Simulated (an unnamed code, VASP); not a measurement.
**One calculation of Mg, two programs**

```
Mg
1.0
     3.11042    0.00000    0.00000
    -1.55521    2.69371    0.00000
     0.00000    0.00000    5.34685
Mg
2
Cartesian
  0.0000 1.7958 1.3367
  1.5552 0.8979 4.0101
```

Change from the starting cell: z stretched by +4 % at fixed volume, crystal datasets.

Alike in both runs: task electric field gradients; functional r2SCAN; k mesh 15 × 15 × 8; occupations fermi-dirac, width 0.08 eV; no spin polarisation.

|  | VASP | unnamed code |
| --- | --- | --- |
| version | VASP 6.6.1 | unnamed code |
| potentials or method | VASP PAW PBE potentials, release 64 (Mg), cutoff 520 eV | all-electron PAW with datasets made for the crystal, scalar-relativistic |

|  | VASP | unnamed code | unnamed code less VASP |
| --- | --- | --- | --- |
| pressure (GPa) | 0.3 | 0.5 | +0.26 |
| traceless stress, the component that is largest in VASP (GPa) | -2.45 | -2.48 | -0.030 |
| size of Vzz on the site where it differs most (V/Å²) | 4.1 | 4.0 | -0.07 |

VASP's potentials were made for PBE, not for r2SCAN. The unnamed code ran all-electron here, and VASP with PAW potentials.
